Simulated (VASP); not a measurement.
AgI:

```xyz
2
Lattice="0.0000 3.2365 3.2365 3.2365 0.0000 3.2365 3.2365 3.2365 0.0000" Properties=species:S:1:pos:R:3 pbc="T T T"
I     4.8548    4.8548    4.8548
Ag    0.0000    0.0000    0.0000
```

Base run:

| Item | Value |
| --- | --- |
| Program | VASP 6.6.1 |
| Functional | PBEsol |
| Potentials or basis | VASP PAW PBE potentials, release 64 (I, Ag) |
| Cutoff | 500 eV |
| k mesh | 7 × 7 × 7 |
| Occupations | fermi-dirac, width 0.05 eV |
| Spin | no spin polarisation |

Its results: band gap on the k mesh 1.20 eV, direct; pressure -0.4 GPa.

Task: The run is repeated on the same cell with these changes: functional from PBEsol to PBE. What comes out?

Result: Band gap on the k mesh 1.34 eV, direct; pressure 2.2 GPa.

PBE binds less tightly than PBEsol, so the same cell stands under more pressure.

Caveats: spin-orbit coupling is left out, which moves the levels of the heavy elements; the PAW data sets were made with another functional, which shifts forces and pressure a little (some runs).

Wall-clock times with 2 atoms in the input: PBE single point, 37 s on one MPI rank of AMD EPYC 7R13; PBEsol single point, 44 s on one MPI rank of Intel Xeon 8259CL. Launch command: `mpirun -np 1 vasp_std > vasp.out`. This isn't a like-for-like benchmark. The hosts were shared, so the times are rough.
